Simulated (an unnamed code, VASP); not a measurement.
**SiGe: VASP beside the unnamed code**

File INCAR:

```
SYSTEM = SiGe
PREC     = Accurate       ! precision mode
ENCUT    = 500            ! plane-wave cutoff, eV
EDIFF    = 1E-6           ! SCF threshold, eV
ISMEAR   = -1             ! smearing method
SIGMA    = 0.02           ! smearing width, eV
LREAL    = .FALSE.        ! projectors in reciprocal space
LASPH    = .TRUE.         ! aspherical terms in the spheres
NELM     = 120            ! most SCF steps
ALGO     = Normal         ! electronic algorithm
ISIF     = 2              ! what is computed and relaxed
LWAVE    = .FALSE.        ! write WAVECAR
LCHARG   = .FALSE.        ! write CHGCAR
GGA      = PE             ! functional
NBANDS   = 26             ! bands
GGA_COMPAT= .FALSE.
```

File KPOINTS:

```
regular mesh
0
G
  6 6 4
  0 0 0
```

File POSCAR:

```
SiGe
1.0
    4.1812584869      0.0000000000      0.0000000000
   -2.0906292435      3.6210760695      0.0000000000
    0.0000000000      0.0000000000      5.5207042643
Ge Si
2 2
Direct
    0.3333333333      0.6666666667      0.2500000000
    0.6666666667      0.3333333333      0.7500000000
    0.6666666667      0.3333333333      0.2500000000
    0.3333333333      0.6666666667      0.7500000000
```

Input for the unnamed code:

```yaml
crystal:
  lattice:
    - [4.1812584869, 0.0, 0.0]
    - [-2.0906292435, 3.6210760695, 0.0]
    - [0.0, 0.0, 5.5207042643]
  atoms:
    - { symbol: Ge, position: [0.3333333333, 0.6666666667, 0.25] }
    - { symbol: Ge, position: [0.6666666667, 0.3333333333, 0.75] }
    - { symbol: Si, position: [0.6666666667, 0.3333333333, 0.25] }
    - { symbol: Si, position: [0.3333333333, 0.6666666667, 0.75] }
kpoints:
  mp_grid: { grid: [6, 6, 4] }
hamiltonian:
  xc: pbe
scf:
  occupations: { method: fermi_dirac, width: 0.02 }
  n_extra_bands: 5
  mixing: { preconditioner: resta }
output:
  forces: true
  stress: true
  eigenvalues: true
```

Alike in both runs: task single point; functional PBE; k mesh 6 × 6 × 4; occupations fermi-dirac, width 0.02 eV; no spin polarisation.

```csv
,VASP,unnamed code
version,VASP 6.6.1,unnamed code
potentials or method,"VASP PAW PBE potentials, release 64 (Ge_d, Si)",plane waves
plane-wave cutoff (eV),500,420
valence electrons in the cell,36,36
```

```csv
,VASP,unnamed code,unnamed code less VASP
pressure (GPa),1.8,1.9,+0.07
"traceless stress, the component that is largest in VASP (GPa)",-0.90,-0.95,-0.054
```

The functional is the same, so the differences come from potentials, cutoffs and numerics.

How long it took:

|  | VASP | unnamed code |
| --- | --- | --- |
| wall time | not given | 1.4 s |
| run on | 1 core | 4 threads |
| processor | Intel Xeon 6975P-C (Granite Rapids) | Arm Neoverse N1 |
| launch command | `mpirun -np 1 vasp_std > vasp.out` | `dft run input.yaml --threads 4 --pin off --max-ram 3686MiB --backend cpu --events-out ev --progress --plain --runs-dir out` |

Each run was timed once on a shared host, so it is rough. A run may also have computed things that aren't shown. The unnamed code was a development build.
